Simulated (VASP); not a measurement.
# SiSn3O8 (Cmmm) in VASP: further runs

Aim: see how the results for SiSn3O8 move with the level of theory and the settings. Levels: PBEsol, r2SCAN. Tasks: relaxation of cell and atoms.

Program: VASP 6.6.1. These are calculated values, not measurements. Logs are shortened: lines on timing, memory, paths and dates and some standing lists are left out, and cuts for length are marked.

### 1 The cell of the first run

Symmetry: Cmmm, No. 65, orthorhombic system. The conventional cell has a = 6.603 Å, b = 6.619 Å, c = 6.221 Å, α = 90.00°, β = 90.00°, γ = 90.00°. Sn (site symmetry mmm) has 6 O at 2.03 to 2.11 Å within 2.7 Å. Sn (site symmetry mm2) has 6 O at 2.06 to 2.10 Å within 2.7 Å. O (site symmetry 2mm) has 3 Sn at 2.03 to 2.06 Å and 1 O at 2.53 Å within 2.7 Å. Within 2.5 Å of O (site symmetry m) lie 1 Si at 1.83 Å and 2 Sn at 2.10 to 2.11 Å and 1 O at 2.42 Å. Within 2.5 Å of O (site symmetry 2mm) lie 1 Si at 1.86 Å and 2 Sn at 2.07 Å. Si (site symmetry mmm) has 6 O at 1.83 to 1.86 Å within 2.4 Å.

### 2 Relaxation of cell and atoms, PBEsol

INCAR

```
PREC = Accurate
ENCUT = 600
EDIFF = 1E-7
ISMEAR = -1
SIGMA = 0.02
LREAL = False
LASPH = True
NELM = 120
ALGO = Normal
ISIF = 3
LWAVE = False
LCHARG = False
GGA = PS
IBRION = 2
NSW = 80
EDIFFG = -0.005
GGA_COMPAT = False
NELMIN = 4
```

KPOINTS

```
Automatic mesh
0
Gamma
  6 6 4
```

POSCAR

```
SiSn3O8
1.0
    3.3015518476     -3.3094790222      0.0000000000
    3.3015518476      3.3094790222      0.0000000000
    0.0000000000      0.0000000000      6.2206268848
Sn O Si
3 8 1
Direct
    0.5000000000      0.5000000000      0.0000000000
    0.0000000000      0.0000000000      0.7389643282
    0.0000000000      0.0000000000      0.2610356718
    0.1918702135      0.1918702135      0.0000000000
    0.8081297865      0.8081297865      0.0000000000
    0.6826630203      0.3173369797      0.7217645513
    0.3173369797      0.6826630203      0.7217645513
    0.2178759957      0.2178759957      0.5000000000
    0.7821240043      0.7821240043      0.5000000000
    0.6826630203      0.3173369797      0.2782354487
    0.3173369797      0.6826630203      0.2782354487
    0.5000000000      0.5000000000      0.5000000000
```

Potentials or basis: VASP PAW PBE potentials, release 64 (Sn_d, O, Si).

On the command line:

```console
> cat potpaw_PBE.64/Sn_d/POTCAR potpaw_PBE.64/O/POTCAR potpaw_PBE.64/Si/POTCAR > POTCAR
> mpirun -np 1 vasp_std > vasp.out
```

OUTCAR:

```text
PREC = Accurate
   ENCUT = 600
   EDIFF = 1E-7
   ISMEAR = -1
   LREAL = False
   LASPH = True
   NELM = 120
   ISIF = 3
   GGA = PS
   IBRION = 2
   NSW = 80
   EDIFFG = -0.005
   NELMIN = 4

 ion  position               nearest neighbor table
   1  0.500  0.500  0.000-   4 2.03   5 2.03   6 2.11   7 2.11  10 2.11  11 2.11  12 3.11  12 3.11
                             2 3.68   3 3.68   2 3.68   3 3.68   2 3.69   3 3.69   2 3.69   3 3.69
   2  0.000  0.000  0.739-   4 2.06   5 2.06   8 2.07   9 2.07   6 2.10   7 2.10   3 2.97   3 3.25
                             1 3.68   1 3.68   1 3.69   1 3.69
   3  0.000  0.000  0.261-   4 2.06   5 2.06   8 2.07   9 2.07  10 2.10  11 2.10   2 2.97   2 3.25
                             1 3.68   1 3.68   1 3.69   1 3.69
   4  0.192  0.192  0.000-   1 2.03   2 2.06   3 2.06
   5  0.808  0.808  0.000-   1 2.03   2 2.06   3 2.06
   6  0.683  0.317  0.722-  12 1.83   2 2.10   1 2.11
   7  0.317  0.683  0.722-  12 1.83   2 2.10   1 2.11
   8  0.218  0.218  0.500-  12 1.86   3 2.07   2 2.07
   9  0.782  0.782  0.500-  12 1.86   3 2.07   2 2.07
  10  0.683  0.317  0.278-  12 1.83   3 2.10   1 2.11
  11  0.317  0.683  0.278-  12 1.83   3 2.10   1 2.11
  12  0.500  0.500  0.500-   6 1.83   7 1.83  10 1.83  11 1.83   8 1.86   9 1.86   1 3.11   1 3.11

  LATTYP: Found a base centered orthorhombic cell.
 ALAT       =     6.6031036952
 B/A-ratio  =     1.0024010450
 C/A-ratio  =     0.9420762072

  Lattice vectors:

 A1 = (   3.3015518476,  -3.3094790222,   0.0000000000)
 A2 = (   3.3015518476,   3.3094790222,   0.0000000000)
 A3 = (   0.0000000000,   0.0000000000,   6.2206268848)

Analysis of symmetry for initial positions (statically):
=====================================================================
 Subroutine PRICEL returns:
 Original cell was already a primitive cell.

 Routine SETGRP: Setting up the symmetry group for a
 base centered orthorhombic supercell.

 Subroutine GETGRP returns: Found  8 space group operations
 (whereof  8 operations were pure point group operations)
 out of a pool of  8 trial point group operations.

The static configuration has the point symmetry D_2h.

Analysis of symmetry for dynamics (positions and initial velocities):
=====================================================================
 Subroutine PRICEL returns:
 Original cell was already a primitive cell.

 Routine SETGRP: Setting up the symmetry group for a
 base centered orthorhombic supercell.

 Subroutine GETGRP returns: Found  8 space group operations
[... 146 lines left out ...]
  Thomas-Fermi vector in A             =   2.565600
   LORBIT       =      0    0 simple, 1 ext, 2 COOP (PROOUT), +10 PAW based schemes
   GGA     = PS    functional components
   LHFCALC =     F    Hartree Fock is set to
   AEXX    =    0.0000 exact exchange contribution
   IVDW    =     0    specifies the selected vdW correction
   LEPSILON=     F    determine dielectric tensor
   LRPA    =     F    only Hartree local field effects (RPA)
 conjugate gradient relaxation of ions
 non-spin polarized calculation
  energy-cutoff  :      600.00
  volume of cell :      135.94
 maximum number of plane-waves:      4573
 NGX is ok and might be reduce to    40

--------------------------------------- Ionic step        1  -------------------------------------------

 number of electron      93.9999963 magnetization

 Free energy of the ion-electron system (eV)
  ---------------------------------------------------
  ext. energy  EPLUGINS =         0.00000000
  ---------------------------------------------------
  free energy    TOTEN  =       -83.10347431 eV

  energy without entropy =      -83.10347431  energy(sigma->0) =      -83.10347431

------------------------ aborting loop because EDIFF is reached ----------------------------------------

  FORCE on cell =-STRESS in cart. coord.  units (eV):
  Direction    XX          YY          ZZ          XY          YZ          ZX
  --------------------------------------------------------------------------------------
  -------------------------------------------------------------------------------------
  Total       -4.7305563     -4.5737956     -5.0398717     -0.0000000      0.0000000      0.0000000
  in kB      -55.7546247    -53.9070338    -59.4002351     -0.0000000      0.0000000      0.0000000
  external PRESSURE =     -56.3539645 kB  Pullay stress =       0.0000000 kB
[... 119 lines left out ...]
  FREE ENERGIE OF THE ION-ELECTRON SYSTEM (eV)
  ---------------------------------------------------
  free  energy   TOTEN  =       -83.1679387012 eV

  energy  without entropy=      -83.1679387012  energy(sigma->0) =      -83.16793870

[... ionic steps 4 to 7 ...]

--------------------------------------- Ionic step        8  -------------------------------------------

 number of electron      93.9999959 magnetization

------------------------ aborting loop because EDIFF is reached ----------------------------------------
[... 87 lines left out ...]
--------------------------------------- Ionic step       10  -------------------------------------------

 number of electron      93.9999960 magnetization

 Free energy of the ion-electron system (eV)
  ---------------------------------------------------
  ext. energy  EPLUGINS =         0.00000000
  ---------------------------------------------------
  free energy    TOTEN  =       -83.17204016 eV

  energy without entropy =      -83.17204016  energy(sigma->0) =      -83.17204016

 E-fermi :   6.8983     XC(G=0): -11.6851

 val. band max:        6.5111580267   @ k =   0.0000   0.0000   0.0000
 cond. band min:       7.7373013197   @ k =   0.0000   0.0000   0.0000
 fundamental gap:      1.2261432930
 Fermi energy:         6.8982593009

 k-point     1 :       0.0000    0.0000    0.0000
  band No.  band energies     occupation
      1     -14.9357      2.00000
      2     -14.8016      2.00000
      3     -14.2653      2.00000
      4     -14.2217      2.00000
      5     -14.1352      2.00000
      6     -14.0524      2.00000
[... 1405 lines left out ...]
     55      15.6960      0.00000
     56      16.3307      0.00000

 [... further k-points ...]

------------------------ aborting loop because EDIFF is reached ----------------------------------------

  FORCE on cell =-STRESS in cart. coord.  units (eV):
  Direction    XX          YY          ZZ          XY          YZ          ZX
  --------------------------------------------------------------------------------------
  -------------------------------------------------------------------------------------
  Total       -0.0073884     -0.0133268      0.0159843      0.0000000      0.0000000      0.0000000
  in kB       -0.0896148     -0.1616426      0.1938755      0.0000000      0.0000000      0.0000000
  external PRESSURE =      -0.0191273 kB  Pullay stress =       0.0000000 kB
[... 27 lines left out ...]
  FREE ENERGIE OF THE ION-ELECTRON SYSTEM (eV)
  ---------------------------------------------------
  free  energy   TOTEN  =       -83.1720401632 eV

  energy  without entropy=      -83.1720401632  energy(sigma->0) =      -83.17204016

 reached required accuracy - stopping structural energy minimisation
```

CONTCAR:

```text
SiSn3O8
   1.00000000000000
     3.2654361145382431   -3.2719151814507050    0.0000000000000000
     3.2654361145382431    3.2719151814507050    0.0000000000000000
     0.0000000000000000    0.0000000000000000    6.1817059227576063
  Sn              O               Si
     3     8     1
Direct
     0.5000000000000000    0.5000000000000000    0.0000000000000000
     0.0000000000000000    0.0000000000000000    0.7388667016750705
     0.0000000000000000    0.0000000000000000    0.2611332983249295
     0.1919666887765036    0.1919666887765036    0.0000000000000000
     0.8080333112234963    0.8080333112234963    0.0000000000000000
     0.6833031716068976    0.3166968283931023    0.7220973583412658
     0.3166968283931023    0.6833031716068976    0.7220973583412658
     0.2187450676571480    0.2187450676571480    0.5000000000000000
     0.7812549323428521    0.7812549323428521    0.5000000000000000
     0.6833031716068976    0.3166968283931023    0.2779026416587341
     0.3166968283931023    0.6833031716068976    0.2779026416587341
     0.5000000000000000    0.5000000000000000    0.5000000000000000

  0.00000000E+00  0.00000000E+00  0.00000000E+00
  0.00000000E+00  0.00000000E+00  0.00000000E+00
  0.00000000E+00  0.00000000E+00  0.00000000E+00
  0.00000000E+00  0.00000000E+00  0.00000000E+00
  0.00000000E+00  0.00000000E+00  0.00000000E+00
  0.00000000E+00  0.00000000E+00  0.00000000E+00
  0.00000000E+00  0.00000000E+00  0.00000000E+00
  0.00000000E+00  0.00000000E+00  0.00000000E+00
  0.00000000E+00  0.00000000E+00  0.00000000E+00
  0.00000000E+00  0.00000000E+00  0.00000000E+00
  0.00000000E+00  0.00000000E+00  0.00000000E+00
  0.00000000E+00  0.00000000E+00  0.00000000E+00
```

Wall time 40 min (1 thread of Intel Xeon Platinum 8259CL at 2.50GHz (Skylake/Cascade Lake), shared host); peak memory 0.47 GiB.

Results:

| Property | Result |
| --- | --- |
| Free energy | -83.1720 eV |
| Relaxed volume | 11.01 Å³/atom |
| Relaxed cell | a = 4.623 Å, b = 4.623 Å, c = 6.182 Å, α = 90.00°, β = 90.00°, γ = 90.11° |
| Space group after relaxing (to 0.1 Å) | Cmmm (No. 65) |
| Energy gained by relaxing | 5.7 meV/atom |
| Ionic steps | 10 |
| Pressure after relaxing | 0.0 GPa |
| Largest force after relaxing | 0.005 eV/Å |
| Band gap on the k mesh | 1.23 eV |

Forces on the atoms (eV/Å):
```
Sn   0.000  0.000  0.000
Sn   0.000  0.000 -0.001
Sn   0.000  0.000  0.001
O    0.002  0.000  0.000
O   -0.002  0.000  0.000
O    0.000 -0.002  0.002
O    0.000  0.002  0.002
O   -0.005  0.000  0.000
O    0.005  0.000  0.000
O    0.000 -0.002 -0.002
O    0.000  0.002 -0.002
Si   0.000  0.000  0.000
```

Step by step:
```
step  energy change (eV)  largest force (eV/Å)  pressure (GPa)  volume (Å³)
   1              0.0000                0.0613           -5.64       135.94
   2              0.0327                0.3329            7.61       128.25
   3             -0.0645                0.1031           -0.09       132.40
   4             -0.0645                0.1066            0.02       132.33
   5             -0.0682                0.0458            0.09       132.09
   6             -0.0682                0.0360            0.11       132.05
   7             -0.0685                0.0158           -0.12       132.16
   8             -0.0685                0.0156           -0.09       132.14
   9             -0.0686                0.0134            0.06       132.06
  10             -0.0686                0.0049            0.00       132.09
```

Final structure:
```xyz
12
Lattice="3.2654 -3.2719 0.0000 3.2654 3.2719 0.0000 0.0000 0.0000 6.1817" Properties=species:S:1:pos:R:3 pbc="T T T"
Sn    3.2654    0.0000    0.0000
Sn    0.0000    0.0000    4.5675
Sn    0.0000    0.0000    1.6142
O     1.2537    0.0000    0.0000
O     5.2772    0.0000    0.0000
O     3.2654   -1.1995    4.4638
O     3.2654    1.1995    4.4638
O     1.4286    0.0000    3.0909
O     5.1023    0.0000    3.0909
O     3.2654   -1.1995    1.7179
O     3.2654    1.1995    1.7179
Si    3.2654    0.0000    3.0909
```

Levels at points of the mesh, in eV from the valence-band top:
```tsv
k point	band 43	band 44	band 45	band 46	band 47	band 48	band 49	band 50	band 51	band 52
(0.00, 0.00, 0.00)	-1.62	-1.27	-0.92	-0.71	0.00	1.23	4.74	5.37	5.69	6.56
(0.50, 0.00, 0.00)	-1.49	-1.20	-0.73	-0.71	-0.58	4.09	4.10	5.85	6.17	6.90
(0.50, 0.50, 0.00)	-1.56	-1.16	-0.93	-0.88	-0.76	3.56	4.35	4.45	6.10	6.84
(0.00, 0.00, 0.50)	-1.15	-1.03	-0.85	-0.70	-0.28	3.47	3.89	5.98	6.60	7.85
(0.50, 0.00, 0.50)	-1.51	-1.10	-1.07	-0.85	-0.63	4.84	5.01	5.09	7.17	7.29
(0.50, 0.50, 0.50)	-1.22	-0.94	-0.93	-0.80	-0.76	4.21	4.67	4.67	6.68	7.57
```

Caveat: the PAW data sets were made with another functional, which shifts forces and pressure a little; spin-orbit coupling is left out, which moves the levels of the heavy elements.

### 3 Relaxation of cell and atoms, r2SCAN

POSCAR is that of step 2.

INCAR.step1

```
SYSTEM = SiSn3O8
PREC = Accurate ; ENCUT = 660
ISMEAR = -1 ; SIGMA = 0.02
LREAL = .FALSE. ; LASPH = .TRUE.
NELM = 120 ; GGA = PE
ALGO = Normal ; EDIFF = 1E-5
LWAVE = .TRUE. ; LCHARG = .FALSE.
GGA_COMPAT = .FALSE. ; IBRION = 2
ISIF = 3 ; EDIFFG = -0.005
NELMIN = 4 ; NSW = 100
KPAR = 4
```

INCAR.step2

```
SYSTEM = SiSn3O8
PREC = Accurate ; ENCUT = 660
EDIFF = 1E-7 ; ISMEAR = -1
SIGMA = 0.02 ; LREAL = .FALSE.
LASPH = .TRUE. ; NELM = 120
ALGO = Normal ; ISIF = 3
LWAVE = .FALSE. ; LCHARG = .FALSE.
METAGGA = R2SCAN ; LMIXTAU = .TRUE.
IBRION = 2 ; NSW = 80
EDIFFG = -0.005 ; ISTART = 1
GGA_COMPAT = .FALSE. ; NELMIN = 4
KPAR = 4
```

KPOINTS

```
Automatic mesh
0
G
  6 6 4
  0 0 0
```

Potentials or basis: VASP PAW PBE potentials, release 64 (Sn_d, O, Si).

On the command line:

```console
> cat potpaw_PBE.64/Sn_d/POTCAR potpaw_PBE.64/O/POTCAR potpaw_PBE.64/Si/POTCAR > POTCAR
> cp INCAR.step1 INCAR
> mpirun -np 4 vasp_std > vasp.out
> cp INCAR.step2 INCAR
> mpirun -np 4 vasp_std > vasp.out
```

Run time: 52 min. Hardware: 4 MPI ranks of Intel Xeon Platinum 8488C (Sapphire Rapids), shared host; peak memory 0.55 GiB.

Results (log left out):

```
Free energy                           : -155.4526 eV
Relaxed volume                        : 10.94 Å³/atom
Relaxed cell                          : a = 4.614 Å, b = 4.614 Å, c = 6.165 Å, α = 90.00°, β = 90.00°, γ = 90.12°
Space group after relaxing (to 0.1 Å) : Cmmm (No. 65)
Energy gained by relaxing             : 9.1 meV/atom
Ionic steps                           : 12
Pressure after relaxing               : 0.0 GPa
Band gap on the k mesh                : 2.08 eV
```

The path:
| step | energy change (eV) | largest force (eV/Å) | pressure (GPa) | volume (Å³) |
| --- | --- | --- | --- | --- |
| 1 | 0.0000 | 0.0821 | -7.38 | 135.94 |
| 2 | 0.1007 | 0.5260 | 11.79 | 125.93 |
| 3 | -0.1038 | 0.1448 | -0.17 | 131.64 |
| 4 | -0.1038 | 0.1497 | -0.01 | 131.56 |
| 5 | -0.1092 | 0.0521 | 0.07 | 131.27 |
| 6 | -0.1092 | 0.0483 | 0.08 | 131.25 |
| 7 | -0.1096 | 0.0418 | -0.10 | 131.32 |
| 8 | -0.1096 | 0.0294 | -0.08 | 131.31 |
| 9 | -0.1097 | 0.0280 | 0.05 | 131.24 |
| 10 | -0.1097 | 0.0075 | 0.00 | 131.27 |
| 11 | -0.1097 | 0.0070 | -0.01 | 131.28 |
| 12 | -0.1097 | 0.0011 | 0.01 | 131.26 |

Final structure:
```
Sn O Si
1.0
     3.25929   -3.26610    0.00000
     3.25929    3.26610    0.00000
     0.00000    0.00000    6.16538
Sn O Si
3 8 1
Cartesian
  3.2593 0.0000 0.0000
  0.0000 0.0000 4.5557
  0.0000 0.0000 1.6097
  1.2534 0.0000 0.0000
  5.2652 0.0000 0.0000
  3.2593 -1.1996 4.4525
  3.2593 1.1996 4.4525
  1.4274 0.0000 3.0827
  5.0911 0.0000 3.0827
  3.2593 -1.1996 1.7129
  3.2593 1.1996 1.7129
  3.2593 0.0000 3.0827
```

Levels at points of the mesh, in eV from the valence-band top:
| k point | band 45 | band 46 | band 47 | band 48 | band 49 | band 50 |
| --- | --- | --- | --- | --- | --- | --- |
| (0.00, 0.00, 0.00) | -0.92 | -0.71 | 0.00 | 2.08 | 5.67 | 6.33 |
| (0.50, 0.00, 0.00) | -0.72 | -0.67 | -0.57 | 4.95 | 4.96 | 6.82 |
| (0.50, 0.50, 0.00) | -0.96 | -0.86 | -0.79 | 4.49 | 5.26 | 5.42 |
| (0.00, 0.00, 0.50) | -0.85 | -0.70 | -0.28 | 4.28 | 4.77 | 6.95 |
| (0.50, 0.00, 0.50) | -1.03 | -0.84 | -0.63 | 5.76 | 5.89 | 6.01 |
| (0.50, 0.50, 0.50) | -0.92 | -0.78 | -0.78 | 5.13 | 5.59 | 5.60 |

Caveat: the PAW data sets were made with another functional, which shifts forces and pressure a little; spin-orbit coupling is left out, which moves the levels of the heavy elements.
